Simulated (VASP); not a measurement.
# NdB3H12 (Nd(BH4)3) in VASP: further runs

The runs below take NdB3H12 (Nd(BH4)3) through single point, with PBE.

All numbers are computed with VASP 6.6.1; they aren't measurements. Logs are shortened: lines on timing, memory, paths and dates and some standing lists are left out, and cuts for length are marked.

### Step 1. The cell of the first run

The cell holds a molecule in a box, 16 atoms: a = 14.770 Å, b = 15.470 Å, c = 10.990 Å, α = 90.00°, β = 90.00°, γ = 90.00°.

### Step 2. Single point, PBE, non-collinear spin, typed start, spin-orbit coupling

INCAR reads:

```
SYSTEM = NdB3H12
PREC = Accurate ; ENCUT = 520
EDIFF = 1E-6 ; ISMEAR = 0
SIGMA = 0.01 ; LREAL = Auto
LASPH = .TRUE. ; NELM = 150
ALGO = Normal ; ISIF = 2
LWAVE = .FALSE. ; LCHARG = .FALSE.
MAGMOM = 0 0 3 0 0 0 0 0 0 0 0 0 0 0 0 0 0 0 0 0 0 0 0 0 0 0 0 0 0 0 0 0 0 0 0 0 0 0 0 0 0 0 0 0 0 0 0 0 ; LORBIT = 11
LSORBIT = .TRUE. ; GGA_COMPAT = .FALSE.
LORBMOM = .TRUE. ; LMAXMIX = 6
GGA = PE ; NBANDS = 61
```

KPOINTS reads:

```
Automatic mesh
0
G
  1 1 1
  0 0 0
```

POSCAR reads:

```
NdB3H12
1.0
   14.7700000000      0.0000000000      0.0000000000
    0.0000000000     15.4700000000      0.0000000000
    0.0000000000      0.0000000000     10.9900000000
Nd B H
1 3 12
Direct
    0.4422207200      0.4997724600      0.4999153800
    0.6136750200      0.5005488000      0.4999153800
    0.3557894400      0.6411486700      0.4999153800
    0.3571983800      0.3576186200      0.4999153800
    0.6952159800      0.4991732400      0.4999153800
    0.5789708900      0.4626593400      0.5903667000
    0.5789708900      0.4626593400      0.4094631500
    0.5806811100      0.5750911400      0.4999153800
    0.3162667600      0.7092579200      0.4999153800
    0.4075098200      0.6313981900      0.5903667000
    0.4075098200      0.6313981900      0.4094631500
    0.3046716300      0.5765972900      0.4999153800
    0.3151800900      0.2908855900      0.4999153800
    0.3401828000      0.4052585600      0.5903667000
    0.3401828000      0.4052585600      0.4094631500
    0.4413100900      0.3476289600      0.4999153800
```

Potentials or basis: VASP PAW PBE potentials, release 64 (Nd, B, H).

Run with:

```console
$ cat potpaw_PBE.64/Nd/POTCAR potpaw_PBE.64/B/POTCAR potpaw_PBE.64/H/POTCAR > POTCAR
$ mpirun -np 1 vasp_ncl > vasp.out
```

OUTCAR:

```text
SYSTEM = NdB3H12
   PREC = Accurate
   ENCUT = 520
   EDIFF = 1E-6
   ISMEAR = 0
   LREAL = Auto
   LASPH = .TRUE.
   NELM = 150
   ISIF = 2
   LORBIT = 11
   LSORBIT = .TRUE.
   GGA = PE

 ion  position               nearest neighbor table
   1  0.442  0.500  0.500-   3 2.53   2 2.53   4 2.53
   2  0.614  0.501  0.500-   5 1.20   8 1.25   6 1.26   7 1.26   1 2.53
   3  0.356  0.641  0.500-   9 1.20  12 1.25  10 1.26  11 1.26   1 2.53
   4  0.357  0.358  0.500-  13 1.20  16 1.25  14 1.26  15 1.26   1 2.53
   5  0.695  0.499  0.500-   2 1.20
   6  0.579  0.463  0.590-   2 1.26
   7  0.579  0.463  0.409-   2 1.26
   8  0.581  0.575  0.500-   2 1.25
   9  0.316  0.709  0.500-   3 1.20
  10  0.408  0.631  0.590-   3 1.26
  11  0.408  0.631  0.409-   3 1.26
  12  0.305  0.577  0.500-   3 1.25
  13  0.315  0.291  0.500-   4 1.20
  14  0.340  0.405  0.590-   4 1.26
  15  0.340  0.405  0.409-   4 1.26
  16  0.441  0.348  0.500-   4 1.25

  LATTYP: Found a simple orthorhombic cell.
 ALAT       =    10.9900000000
 B/A-ratio  =     1.3439490446
 C/A-ratio  =     1.4076433121

  Lattice vectors:

 A1 = (   0.0000000000,   0.0000000000,  10.9900000000)
 A2 = (  14.7700000000,   0.0000000000,   0.0000000000)
 A3 = (   0.0000000000,  15.4700000000,   0.0000000000)

Analysis of symmetry for initial positions (statically):
=====================================================================
 Subroutine PRICEL returns:
 Original cell was already a primitive cell.

 Routine SETGRP: Setting up the symmetry group for a
 simple orthorhombic supercell.

 Subroutine GETGRP returns: Found  2 space group operations
 (whereof  1 operations were pure point group operations)
 out of a pool of  8 trial point group operations.

The static configuration has the point symmetry C_1 .
 The point group associated with its full space group is C_1h.

Analysis of symmetry for dynamics (positions and initial velocities):
=====================================================================
 Subroutine PRICEL returns:
 Original cell was already a primitive cell.

 Routine SETGRP: Setting up the symmetry group for a
 simple orthorhombic supercell.

 Subroutine GETGRP returns: Found  2 space group operations
 (whereof  1 operations were pure point group operations)
 out of a pool of  8 trial point group operations.

The dynamic configuration has the point symmetry C_1 .
 The point group associated with its full space group is C_1h.

Analysis of structural, dynamic, and magnetic symmetry:
=====================================================================
 Subroutine PRICEL returns:
 Original cell was already a primitive cell.

 Routine SETGRP: Setting up the symmetry group for a
 simple orthorhombic supercell.

 Subroutine GETGRP returns: Found  2 space group operations
 (whereof  1 operations were pure point group operations)
 out of a pool of  8 trial point group operations.

The overall configuration has the point symmetry C_1 .
 The point group associated with its full space group is C_1h.

 Subroutine INISYM returns: Found  2 space group operations
[... 211 lines left out ...]
  FORCE on cell =-STRESS in cart. coord.  units (eV):
  Direction    XX          YY          ZZ          XY          YZ          ZX
  --------------------------------------------------------------------------------------
  -------------------------------------------------------------------------------------
  Total       -1.1322366     -1.1458227     -0.7487483     -0.0014230      0.0000000      0.0000000
  in kB       -0.7224026     -0.7310709     -0.4777249     -0.0009079      0.0000000      0.0000000
  external PRESSURE =      -0.6437328 kB  Pullay stress =       0.0000000 kB

 VOLUME and BASIS-vectors are now :
 -----------------------------------------------------------------------------
  energy-cutoff  :      520.00
  volume of cell :     2511.13
      direct lattice vectors                 reciprocal lattice vectors
    14.770000000  0.000000000  0.000000000     0.067704807  0.000000000  0.000000000
     0.000000000 15.470000000  0.000000000     0.000000000  0.064641241  0.000000000
     0.000000000  0.000000000 10.990000000     0.000000000  0.000000000  0.090991811

 POSITION                                       TOTAL-FORCE (eV/Angst)
 -----------------------------------------------------------------------------------
      6.53160      7.73148      5.49407        -0.005447     -0.005633      0.000000
      9.06398      7.74349      5.49407        -0.037420     -0.056763      0.000000
      5.25501      9.91857      5.49407         0.067068     -0.001318      0.000000
      5.27582      5.53236      5.49407        -0.032177      0.060089      0.000000
     10.26834      7.72221      5.49407        -0.158170     -0.011671      0.000000
      8.55140      7.15734      6.48813         0.049714      0.067651     -0.095905
[... 8 lines left out ...]
      5.02450      6.26935      4.50000         0.034299     -0.075189      0.095759
      6.51815      5.37782      5.49407        -0.056146      0.023394      0.000000
 -----------------------------------------------------------------------------------
    total drift:                               -0.002334     -0.005841      0.001761

  FREE ENERGIE OF THE ION-ELECTRON SYSTEM (eV)
  ---------------------------------------------------
  free  energy   TOTEN  =       -70.7505512735 eV

  energy  without entropy=      -70.7505512735  energy(sigma->0) =      -70.75055127

 orbital moment (x)

 # of ion     p       d       f       tot
 ------------------------------------------------
  1         0.000   0.000   0.000   0.000
  2         0.000   0.000   0.000   0.000
  3         0.000   0.000   0.000   0.000
  4         0.000   0.000   0.000   0.000
  5         0.000   0.000   0.000   0.000
  6         0.000   0.000   0.000   0.000
[... 8 lines left out ...]
 15         0.000   0.000   0.000   0.000
 16         0.000   0.000   0.000   0.000
 ------------------------------------------------
            0.000   0.000   0.000   0.000

 orbital moment (y)

 # of ion     p       d       f       tot
 ------------------------------------------------
  1         0.000   0.000   0.000   0.000
  2         0.000   0.000   0.000   0.000
  3         0.000   0.000   0.000   0.000
  4         0.000   0.000   0.000   0.000
  5         0.000   0.000   0.000   0.000
  6        -0.000   0.000   0.000  -0.000
[... 8 lines left out ...]
 15         0.000   0.000   0.000   0.000
 16         0.000   0.000   0.000   0.000
 ------------------------------------------------
            0.000   0.000   0.000   0.000

 orbital moment (z)

 # of ion     p       d       f       tot
 ------------------------------------------------
  1        -0.009  -0.002  -0.820  -0.832
  2         0.000   0.000   0.000   0.000
  3         0.000   0.000   0.000   0.000
  4         0.000   0.000   0.000   0.000
  5        -0.000   0.000   0.000  -0.000
  6         0.000   0.000   0.000   0.000
[... 8 lines left out ...]
 15         0.000   0.000   0.000   0.000
 16         0.000   0.000   0.000   0.000
 ------------------------------------------------
           -0.009  -0.002  -0.820  -0.831

 Spin-Orbit-Coupling matrix elements

 Ion:    1  E_soc:     -0.7767885
 l=   1
     0.0000000    -0.1034701    -0.1027355
    -0.1034701     0.0000000    -0.1034687
    -0.1027355    -0.1034687     0.0000000
 l=   2
     0.0000000    -0.0001830     0.0000000    -0.0001829    -0.0008894
    -0.0001830     0.0000000    -0.0003409    -0.0001637    -0.0001830
     0.0000000    -0.0003409     0.0000000    -0.0003406     0.0000000
    -0.0001829    -0.0001637    -0.0003406     0.0000000    -0.0001829
    -0.0008894    -0.0001830     0.0000000    -0.0001829     0.0000000
 l=   3
     0.0000000    -0.0007358     0.0000000     0.0000000     0.0000000    -0.0007326    -0.0285713
    -0.0007358     0.0000000    -0.0051097     0.0000000    -0.0051107    -0.0007424    -0.0027133
     0.0000000    -0.0051097     0.0000000    -0.0097178    -0.0001778    -0.0051001     0.0000000
     0.0000000     0.0000000    -0.0097178     0.0000000    -0.0097333     0.0000000     0.0000000
[... 289 lines left out ...]
 l=   2
     0.0000000     0.0000000     0.0000000     0.0000000     0.0000000
     0.0000000     0.0000000     0.0000000     0.0000000     0.0000000
     0.0000000     0.0000000     0.0000000     0.0000000     0.0000000
     0.0000000     0.0000000     0.0000000     0.0000000     0.0000000
     0.0000000     0.0000000     0.0000000     0.0000000     0.0000000
 l=   3
     0.0000000     0.0000000     0.0000000     0.0000000     0.0000000     0.0000000     0.0000000
     0.0000000     0.0000000     0.0000000     0.0000000     0.0000000     0.0000000     0.0000000
     0.0000000     0.0000000     0.0000000     0.0000000     0.0000000     0.0000000     0.0000000
     0.0000000     0.0000000     0.0000000     0.0000000     0.0000000     0.0000000     0.0000000
     0.0000000     0.0000000     0.0000000     0.0000000     0.0000000     0.0000000     0.0000000
     0.0000000     0.0000000     0.0000000     0.0000000     0.0000000     0.0000000     0.0000000
     0.0000000     0.0000000     0.0000000     0.0000000     0.0000000     0.0000000     0.0000000

 total charge

# of ion       s       p       d       f       tot
--------------------------------------------------
    1        1.974   5.470   0.468   3.132  11.043
    2        0.705   1.343   0.000   0.000   2.048
    3        0.705   1.343   0.000   0.000   2.048
    4        0.705   1.343   0.000   0.000   2.048
    5        0.604   0.020   0.000   0.000   0.624
    6        0.594   0.017   0.000   0.000   0.611
[... 8 lines left out ...]
   15        0.594   0.017   0.000   0.000   0.610
   16        0.595   0.018   0.000   0.000   0.613
--------------------------------------------------
tot         11.249   9.711   0.468   3.132  24.559

 magnetization (x)

# of ion       s       p       d       f       tot
--------------------------------------------------
    1        0.000   0.000   0.000   0.000   0.000
    2        0.000   0.000   0.000   0.000   0.000
    3        0.000   0.000   0.000   0.000   0.000
    4        0.000   0.000   0.000   0.000   0.000
    5        0.000   0.000   0.000   0.000   0.000
    6       -0.000   0.000   0.000   0.000  -0.000
[... 8 lines left out ...]
   15       -0.000   0.000   0.000   0.000  -0.000
   16        0.000   0.000   0.000   0.000   0.000
--------------------------------------------------
tot          0.000   0.000   0.000   0.000   0.000

 magnetization (y)

# of ion       s       p       d       f       tot
--------------------------------------------------
    1        0.000   0.000   0.000   0.000   0.000
    2        0.000   0.000   0.000   0.000   0.000
    3        0.000   0.000   0.000   0.000   0.000
    4        0.000   0.000   0.000   0.000   0.000
    5        0.000   0.000   0.000   0.000   0.000
    6        0.000   0.000   0.000   0.000   0.000
[... 8 lines left out ...]
   15       -0.000   0.000   0.000   0.000  -0.000
   16        0.000   0.000   0.000   0.000   0.000
--------------------------------------------------
tot          0.000   0.000   0.000   0.000   0.000

 magnetization (z)

# of ion       s       p       d       f       tot
--------------------------------------------------
    1       -0.013  -0.107   0.028   2.908   2.816
    2       -0.001  -0.013   0.000   0.000  -0.014
    3       -0.001  -0.013   0.000   0.000  -0.014
    4       -0.001  -0.013   0.000   0.000  -0.014
    5       -0.000  -0.000   0.000   0.000  -0.001
    6       -0.005  -0.000   0.000   0.000  -0.005
[... 8 lines left out ...]
   15       -0.005  -0.000   0.000   0.000  -0.005
   16       -0.004  -0.000   0.000   0.000  -0.004
--------------------------------------------------
tot         -0.060  -0.146   0.028   2.908   2.731
```

Run time: 51 min. Hardware: 1 thread of Intel Xeon Platinum 8259CL at 2.50GHz (Skylake/Cascade Lake), shared host; peak memory 6 GiB.

What came out:

| Property | Result |
| --- | --- |
| Free energy | -70.7506 eV |
| Largest force | 0.160 eV/Å |
| Net moment | 2.96 μB per cell |
| Valence electrons inside the program's atomic spheres | Nd 11.04; B 2.05; H 0.62, 0.61 |

Forces in eV/Å, atoms in the order of the input:
```
Nd  -0.005 -0.006  0.000
B   -0.037 -0.057  0.000
B    0.067 -0.001  0.000
B   -0.032  0.060  0.000
H   -0.158 -0.012  0.000
H    0.050  0.068 -0.096
H    0.050  0.068  0.096
H    0.010 -0.061  0.000
H    0.090 -0.132  0.000
H   -0.082  0.009 -0.096
H   -0.082  0.009  0.096
H    0.049  0.038  0.000
H    0.069  0.144  0.000
H    0.034 -0.075 -0.096
H    0.034 -0.075  0.096
H   -0.056  0.023  0.000
```

Moments on the atoms (μB; x, y, z):
```
Nd   0.00  0.00  2.82
B    0.00  0.00 -0.01
B    0.00  0.00 -0.01
B    0.00  0.00 -0.01
H    0.00  0.00  0.00
H    0.00  0.00 -0.01
H    0.00  0.00 -0.01
H    0.00  0.00  0.00
H    0.00  0.00  0.00
H    0.00  0.00 -0.01
H    0.00  0.00 -0.01
H    0.00  0.00  0.00
H    0.00  0.00  0.00
H    0.00  0.00 -0.01
H    0.00  0.00 -0.01
H    0.00  0.00  0.00
```

Caveat: the magnetic or orbital state may not be the lowest; without U or exact exchange the f levels are misplaced, which can close gaps and shift moments and volumes. The state reached can hang on the start; a lower one may exist.

### Step 3. Single point, PBE, collinear spin, ferromagnetic start

INCAR reads:

```
  PREC = Accurate
  ENCUT = 520
  EDIFF = 1E-6
  ISMEAR = 0
  SIGMA = 0.01
  LREAL = Auto
  LASPH = T
  NELM = 150
  ALGO = Normal
  ISIF = 2
  LWAVE = F
  LCHARG = F
  ISPIN = 2
  MAGMOM = 3 0 0 0 0 0 0 0 0 0 0 0 0 0 0 0
  LORBIT = 11
  LMAXMIX = 6
  GGA = PE
  NBANDS = 36
```

KPOINTS reads:

```
regular mesh
0
Gamma
  1 1 1
```

POSCAR is that of step 2.

Potentials or basis: VASP PAW PBE potentials, release 64 (Nd, B, H).

Run with:

```console
$ cat potpaw_PBE.64/Nd/POTCAR potpaw_PBE.64/B/POTCAR potpaw_PBE.64/H/POTCAR > POTCAR
$ mpirun -np 1 vasp_gam > vasp.out
```

OUTCAR:

```text
PREC = Accurate
   ENCUT = 520
   EDIFF = 1E-6
   ISMEAR = 0
   LREAL = Auto
   LASPH = T
   NELM = 150
   ISIF = 2
   ISPIN = 2
   LORBIT = 11
   GGA = PE

 ion  position               nearest neighbor table
   1  0.442  0.500  0.500-   3 2.53   2 2.53   4 2.53
   2  0.614  0.501  0.500-   5 1.20   8 1.25   6 1.26   7 1.26   1 2.53
   3  0.356  0.641  0.500-   9 1.20  12 1.25  10 1.26  11 1.26   1 2.53
   4  0.357  0.358  0.500-  13 1.20  16 1.25  14 1.26  15 1.26   1 2.53
   5  0.695  0.499  0.500-   2 1.20
   6  0.579  0.463  0.590-   2 1.26
   7  0.579  0.463  0.409-   2 1.26
   8  0.581  0.575  0.500-   2 1.25
   9  0.316  0.709  0.500-   3 1.20
  10  0.408  0.631  0.590-   3 1.26
  11  0.408  0.631  0.409-   3 1.26
  12  0.305  0.577  0.500-   3 1.25
  13  0.315  0.291  0.500-   4 1.20
[... 324 lines left out ...]
      6.51815      5.37782      5.49407        -0.046716      0.053360      0.000000
 -----------------------------------------------------------------------------------
    total drift:                               -0.002740     -0.000177      0.001776

  FREE ENERGIE OF THE ION-ELECTRON SYSTEM (eV)
  ---------------------------------------------------
  free  energy   TOTEN  =       -70.2626214822 eV

  energy  without entropy=      -70.2626214822  energy(sigma->0) =      -70.26262148

 total charge

# of ion       s       p       d       f       tot
--------------------------------------------------
    1        1.974   5.433   0.473   3.122  11.002
    2        0.704   1.345   0.000   0.000   2.049
    3        0.704   1.344   0.000   0.000   2.048
    4        0.704   1.345   0.000   0.000   2.049
    5        0.603   0.020   0.000   0.000   0.623
    6        0.595   0.017   0.000   0.000   0.612
[... 8 lines left out ...]
   15        0.595   0.017   0.000   0.000   0.612
   16        0.594   0.018   0.000   0.000   0.612
--------------------------------------------------
tot         11.247   9.679   0.473   3.122  24.522

 magnetization (x)

# of ion       s       p       d       f       tot
--------------------------------------------------
    1       -0.015  -0.116   0.031   2.939   2.839
    2       -0.001  -0.009   0.000   0.000  -0.010
    3       -0.001  -0.011   0.000   0.000  -0.012
    4       -0.001  -0.009   0.000   0.000  -0.010
    5       -0.002  -0.000   0.000   0.000  -0.002
    6       -0.003  -0.000   0.000   0.000  -0.003
[... 8 lines left out ...]
   15       -0.003   0.000   0.000   0.000  -0.003
   16       -0.006  -0.000   0.000   0.000  -0.006
--------------------------------------------------
tot         -0.061  -0.146   0.031   2.939   2.763
```

stdout:

```text
POSCAR found type information on POSCAR NdB H
 POSCAR found :  3 types and      16 ions
 scaLAPACK will be used
 LDA part: xc-table for (Slater+PW92), standard interpolation
 POSCAR, INCAR and KPOINTS ok, starting setup
 FFT: planning ... GRIDC
 FFT: planning ... GRID_SOFT
 FFT: planning ... GRID
 WAVECAR not read
 entering main loop
```

Wall time 19 min (1 thread of Intel Xeon Platinum 8259CL at 2.50GHz (Skylake/Cascade Lake), shared host); peak memory 2.6 GiB.

What came out:

```
Free energy                                           : -70.2626 eV
Largest force                                         : 0.194 eV/Å
Gap between the frontier levels                       : 0.75 eV
Net moment                                            : 3.00 μB per cell
Site moments                                          : Nd +2.84; B -0.01; H -0.00, -0.01 μB
Valence electrons inside the program's atomic spheres : Nd 11.00; B 2.05; H 0.62, 0.61
```

Forces in eV/Å, atoms in the order of the input:
```
Nd   0.023  0.105  0.000
B   -0.060 -0.184  0.000
B    0.079 -0.017  0.000
B   -0.109  0.161  0.000
H   -0.153  0.004  0.000
H    0.142  0.085 -0.095
H    0.142  0.085  0.095
H   -0.024 -0.055  0.000
H    0.087 -0.131  0.000
H   -0.108  0.025 -0.094
H   -0.108  0.025  0.094
H    0.059  0.007  0.000
H    0.077  0.129  0.000
H    0.000 -0.146 -0.095
H    0.000 -0.146  0.095
H   -0.047  0.053  0.000
```

Levels at points of the mesh, in eV from the valence-band top:
Spin up:
| k point | band 17 | band 18 | band 19 | band 20 | band 21 | band 22 |
| --- | --- | --- | --- | --- | --- | --- |
| (0.00, 0.00, 0.00) | -0.04 | -0.02 | 0.00 | 0.75 | 0.91 | 0.92 |
Spin down:
```
           k point  band 14  band 15  band 16  band 17  band 18  band 19
(0.00, 0.00, 0.00)    -1.50    -1.24    -1.22     2.14     2.22     2.23
```

Caveat: the magnetic or orbital state may not be the lowest; spin-orbit coupling is left out, which moves the levels of the heavy elements; without U or exact exchange the f levels are misplaced, which can close gaps and shift moments and volumes.
